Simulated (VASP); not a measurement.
# ScAl3 (I4/mmm) in VASP: notebook

The runs below take ScAl3 through single point, with r2SCAN.

Everything below comes from runs of VASP 6.6.1. Logs are shortened: lines on timing, memory, paths and dates and some standing lists are left out, and cuts for length are marked.

**1. The cell of the first run**

The structure is tetragonal, space group I4/mmm (No. 139). Conventional cell: a = 4.081 Å, b = 4.081 Å, c = 8.943 Å, α = 90.00°, β = 90.00°, γ = 90.00°. Within 3.8 Å of Sc (site symmetry 4/mmm) lie 12 Al at 2.89 to 3.03 Å. Al (site symmetry -4m2) has 8 Al at 2.89 to 3.03 Å and 4 Sc at 3.03 Å within 3.8 Å. Al (site symmetry 4/mmm) has 4 Sc at 2.89 Å and 8 Al at 3.03 Å within 3.8 Å.

**2. Single point, r2SCAN (18.62 Å³/atom)**

POSCAR reads:

```
ScAl3
1.0
   -2.0405763818      2.0405763818      4.4714106362
    2.0405763818     -2.0405763818      4.4714106362
    2.0405763818      2.0405763818     -4.4714106362
Sc Al
1 3
Direct
    0.0000000000      0.0000000000      0.0000000000
    0.7500000000      0.2500000000      0.5000000000
    0.2500000000      0.7500000000      0.5000000000
    0.5000000000      0.5000000000      0.0000000000
```

INCAR.step1 reads:

```
SYSTEM = ScAl3
ALGO = Normal
EDIFF = 1E-4
ENCUT = 520
GGA = PE
ISMEAR = 0
LASPH = .True.
LCHARG = .False.
LREAL = .False.
LWAVE = .True.
NBANDS = 18
NELM = 100
PREC = Accurate
SIGMA = 0.1
```

INCAR.step2 reads:

```
SYSTEM = ScAl3
ALGO = Normal
EDIFF = 1E-7
ENCUT = 520
ISIF = 2
ISMEAR = 0
ISTART = 1
LASPH = .True.
LCHARG = .False.
LMIXTAU = .True.
LREAL = .False.
LWAVE = .False.
METAGGA = R2SCAN
NBANDS = 18
NELM = 100
PREC = Accurate
SIGMA = 0.1
```

KPOINTS reads:

```
k-points
0
Gamma
  14 14 14
  0 0 0
```

Potentials or basis: VASP PAW PBE potentials, release 64 (Sc_sv, Al).

Started as:

```bash
$ cat potpaw_PBE.64/Sc_sv/POTCAR potpaw_PBE.64/Al/POTCAR > POTCAR
$ cp INCAR.step1 INCAR
$ mpirun -np 1 vasp_std > vasp.out
$ cp INCAR.step2 INCAR
$ mpirun -np 1 vasp_std > vasp.out
```

OUTCAR:

```text
SYSTEM = ScAl3
   EDIFF = 1E-7
   ENCUT = 520
   ISIF = 2
   ISMEAR = 0
   ISTART = 1
   LASPH = .True.
   LREAL = .False.
   METAGGA = R2SCAN
   NELM = 100
   PREC = Accurate

 ion  position               nearest neighbor table
   1  0.000  0.000  0.000-   4 2.89   4 2.89   4 2.89   4 2.89   3 3.03   2 3.03   3 3.03   2 3.03
                             2 3.03   2 3.03   3 3.03   3 3.03
   2  0.750  0.250  0.500-   3 2.89   3 2.89   3 2.89   3 2.89   4 3.03   1 3.03   4 3.03   1 3.03
                             4 3.03   4 3.03   1 3.03   1 3.03
   3  0.250  0.750  0.500-   2 2.89   2 2.89   2 2.89   2 2.89   4 3.03   1 3.03   4 3.03   1 3.03
                             1 3.03   1 3.03   4 3.03   4 3.03
   4  0.500  0.500  0.000-   1 2.89   1 2.89   1 2.89   1 2.89   3 3.03   2 3.03   3 3.03   2 3.03
                             3 3.03   3 3.03   2 3.03   2 3.03

  LATTYP: Found a body centered tetragonal cell.
 ALAT       =     4.0811527636
 C/A-ratio  =     2.1912488433

  Lattice vectors:

 A1 = (  -2.0405763818,   2.0405763818,   4.4714106362)
 A2 = (   2.0405763818,  -2.0405763818,   4.4714106362)
 A3 = (   2.0405763818,   2.0405763818,  -4.4714106362)

Analysis of symmetry for initial positions (statically):
=====================================================================
 Subroutine PRICEL returns:
 Original cell was already a primitive cell.

 Routine SETGRP: Setting up the symmetry group for a
 body centered tetragonal supercell.

 Subroutine GETGRP returns: Found 16 space group operations
 (whereof 16 operations were pure point group operations)
 out of a pool of 16 trial point group operations.

The static configuration has the point symmetry D_4h.

Analysis of symmetry for dynamics (positions and initial velocities):
=====================================================================
 Subroutine PRICEL returns:
 Original cell was already a primitive cell.

 Routine SETGRP: Setting up the symmetry group for a
 body centered tetragonal supercell.

 Subroutine GETGRP returns: Found 16 space group operations
 (whereof 16 operations were pure point group operations)
 out of a pool of 16 trial point group operations.

The dynamic configuration has the point symmetry D_4h.

 Subroutine INISYM returns: Found 16 space group operations
 (whereof 16 operations are pure point group operations),
 and found     1 'primitive' translations

----------------------------------------------------------------------------------------

[... 97 lines left out ...]
   LREAL  =      F    real-space projection
   EDIFFG = 0.1E-05   stopping-criterion for IOM
   NSW    =      0    number of steps for IOM
   IBRION =     -1    ionic relax: 0-MD 1-quasi-New 2-CG
   NFREE  =      0    steps in history (QN), initial steepest desc. (CG)
   ISIF   =      2    stress and relaxation
   ISYM   =      2    0-nonsym 1-usesym 2-fastsym
   POTIM  = 0.5000    time-step for ionic-motion
   TEBEG  =    0.0;   TEEND  =   0.0 temperature during run
   PSTRESS=    0.0 pullay stress
   NELECT =      20.0000    total number of electrons
   NUPDOWN=      -1.0000    fix difference up-down
   EMIN   =  10.00;   EMAX   =-10.00  energy-range for DOS
   EFERMI =   0.00;   METHOD = LEGACY
   ISMEAR =     0;   SIGMA  =   0.10  broadening in eV -4-tet -1-fermi 0-gaus
   EFERMI_NEDOS =   21; number of points for ismear=-14 and -15
   IALGO  =     38    algorithm
   IMIX   =      4    mixing-type and parameters
     AMIX     =   0.40;   BMIX     =  1.00
     AMIX_MAG =   1.60;   BMIX_MAG =  1.00
  volume/ion in A,a.u.               =      18.62       125.65
  Fermi-wavevector in a.u.,A,eV,Ry     =   1.056205  1.995937 15.178228  1.115568
  Thomas-Fermi vector in A             =   2.191432
   LORBIT       =      0    0 simple, 1 ext, 2 COOP (PROOUT), +10 PAW based schemes
   METAGGA = R2SCAN    functional components
   LHFCALC =     F    Hartree Fock is set to
   AEXX    =    0.0000 exact exchange contribution
   IVDW    =     0    specifies the selected vdW correction
   LEPSILON=     F    determine dielectric tensor
   LRPA    =     F    only Hartree local field effects (RPA)
 non-spin polarized calculation
 Gauss-broadening in eV      SIGMA  =   0.10
  energy-cutoff  :      520.00
  volume of cell :       74.47
 maximum number of plane-waves:      2028
   NGX = 19   NGY = 19   NGZ = 19

 number of electron      20.0000001 magnetization

 Free energy of the ion-electron system (eV)
  ---------------------------------------------------
  ext. energy  EPLUGINS =         0.00000000
  ---------------------------------------------------
  free energy    TOTEN  =       -33.02742932 eV

  energy without entropy =      -33.01734037  energy(sigma->0) =      -33.02238484

 E-fermi :   6.1806     XC(G=0): -10.7926

 val. band max:        6.1722286692   @ k =  -0.2857   0.4286   0.1429
 cond. band min:       6.1819230087   @ k =  -0.3571   0.4286   0.2857
 fundamental gap:      0.0096943395
 Fermi energy:         6.1806134921

 k-point     1 :       0.0000    0.0000    0.0000
  band No.  band energies     occupation
      1     -44.9638      2.00000
      2     -22.6726      2.00000
      3     -22.6580      2.00000
      4     -22.6580      2.00000
      5      -3.6302      2.00000
      6       3.5859      2.00000
[... 481 lines left out ...]
      5      -2.3055      2.00000
      6       1.3780      2.00000
[... 10 lines left out ...]
     17      11.1761      0.00000
     18      11.9973      0.00000

 [... further k-points ...]

------------------------ aborting loop because EDIFF is reached ----------------------------------------

  FORCE on cell =-STRESS in cart. coord.  units (eV):
  Direction    XX          YY          ZZ          XY          YZ          ZX
  --------------------------------------------------------------------------------------
  -------------------------------------------------------------------------------------
  Total       -2.1649093     -2.1649093     -2.1272348      0.0000000      0.0000000     -0.0000000
  in kB      -46.5736228    -46.5736228    -45.7631342      0.0000000      0.0000000     -0.0000000
  external PRESSURE =     -46.3034600 kB  Pullay stress =       0.0000000 kB

 VOLUME and BASIS-vectors are now :
 -----------------------------------------------------------------------------
  energy-cutoff  :      520.00
  volume of cell :       74.47
      direct lattice vectors                 reciprocal lattice vectors
    -2.040576382  2.040576382  4.471410636     0.000000000  0.245028809  0.111821535
     2.040576382 -2.040576382  4.471410636     0.245028809  0.000000000  0.111821535
     2.040576382  2.040576382 -4.471410636     0.245028809  0.245028809  0.000000000

 POSITION                                       TOTAL-FORCE (eV/Angst)
 -----------------------------------------------------------------------------------
      0.00000      0.00000      0.00000        -0.000000     -0.000000      0.000000
     -0.00000      2.04058      2.23571         0.000000      0.000000      0.000000
      2.04058     -0.00000      2.23571         0.000000      0.000000     -0.000000
      0.00000      0.00000      4.47141        -0.000000     -0.000000      0.000000
 -----------------------------------------------------------------------------------
    total drift:                               -0.000000     -0.000000      0.000000

  FREE ENERGIE OF THE ION-ELECTRON SYSTEM (eV)
  ---------------------------------------------------
  free  energy   TOTEN  =       -33.0274293177 eV

  energy  without entropy=      -33.0173403672  energy(sigma->0) =      -33.02238484
```

Run time: 13 min. Hardware: 1 thread of Intel Xeon 6975P-C (Granite Rapids), shared host; peak memory 0.49 GiB.

What came out:

| Item | Value |
| --- | --- |
| Free energy | -33.0274 eV |
| Pressure | -4.6 GPa |
| Band gap on the k mesh | zero (bands 10 and 11 overlap by 2.21 eV) |

Stress tensor (GPa, compression positive):
```
-4.66  0.00  0.00
 0.00 -4.66  0.00
 0.00  0.00 -4.58
```

Caveat: the cell stands under tension; the PAW data sets were made with another functional, which shifts forces and pressure a little.

**3. Single point, r2SCAN (19.32 Å³/atom)**

This run uses another cell than the first one, of 19.32 Å³/atom.

POSCAR reads:

```
ScAl3
1.0
   -2.0626936927      2.0626936927      4.5411683843
    2.0626936927     -2.0626936927      4.5411683843
    2.0626936927      2.0626936927     -4.5411683843
Sc Al
1 3
Direct
    0.0000000000      0.0000000000      0.0000000000
    0.7500000000      0.2500000000      0.5000000000
    0.2500000000      0.7500000000      0.5000000000
    0.5000000000      0.5000000000      0.0000000000
```

INCAR.step1 reads:

```
PREC     = Accurate       # precision mode
ENCUT    = 520            # plane-wave cutoff, eV
ISMEAR   = 0              # smearing method
SIGMA    = 0.1            # smearing width, eV
LREAL    = False          # projectors in reciprocal space
LASPH    = True           # aspherical terms in the spheres
NELM     = 80             # most SCF steps
NBANDS   = 18             # bands
GGA      = PE             # functional
ALGO     = Normal         # electronic algorithm
EDIFF    = 1E-4           # SCF threshold, eV
LWAVE    = True           # write WAVECAR
LCHARG   = False          # write CHGCAR
```

INCAR.step2 reads:

```
PREC     = Accurate       # precision mode
ENCUT    = 520            # plane-wave cutoff, eV
EDIFF    = 1E-7           # SCF threshold, eV
ISMEAR   = 0              # smearing method
SIGMA    = 0.1            # smearing width, eV
LREAL    = False          # projectors in reciprocal space
LASPH    = True           # aspherical terms in the spheres
NELM     = 80             # most SCF steps
ALGO     = Normal         # electronic algorithm
ISIF     = 2              # what is computed and relaxed
LWAVE    = False          # write WAVECAR
LCHARG   = False          # write CHGCAR
METAGGA  = R2SCAN         # meta-GGA
LMIXTAU  = True         
NBANDS   = 18             # bands
ISTART   = 1
```

KPOINTS reads:

```
regular mesh
0
Gamma
  14 14 14
```

Potentials or basis: VASP PAW PBE potentials, release 64 (Sc_sv, Al).

Started as:

```bash
$ cat potpaw_PBE.64/Sc_sv/POTCAR potpaw_PBE.64/Al/POTCAR > POTCAR
$ cp INCAR.step1 INCAR
$ mpirun -np 1 vasp_std > vasp.out
$ cp INCAR.step2 INCAR
$ mpirun -np 1 vasp_std > vasp.out
```

Run time: 14 min. Hardware: 1 thread of Intel Xeon 6975P-C (Granite Rapids), shared host; peak memory 0.49 GiB.

Results (log left out):

```
Free energy            : -32.9247 eV
Pressure               : -7.0 GPa
Band gap on the k mesh : zero (bands 10 and 11 overlap by 2.21 eV)
```

Stress tensor (GPa, compression positive):
```
-6.95  0.00  0.00
 0.00 -6.95  0.00
 0.00  0.00 -7.10
```

Levels at points of the mesh, in eV from the Fermi level:
```
           k point  band 7  band 8  band 9  band 10  band 11  band 12  band 13  band 14
(0.00, 0.00, 0.00)   -2.39   -1.01   -1.01    -0.81     1.33     1.46     1.46     1.78
(0.50, 0.00, 0.00)   -3.23   -3.00   -0.70     0.41     1.19     1.79     2.67     2.75
(0.50, 0.50, 0.00)   -4.35   -3.54   -2.64    -1.97    -0.48     2.56     2.68     2.81
(0.50, 0.50, 0.50)   -1.74   -1.10   -1.10     0.26     1.56     1.56     1.94     3.60
```

Caveat: the cell stands under tension; the PAW data sets were made with another functional, which shifts forces and pressure a little.
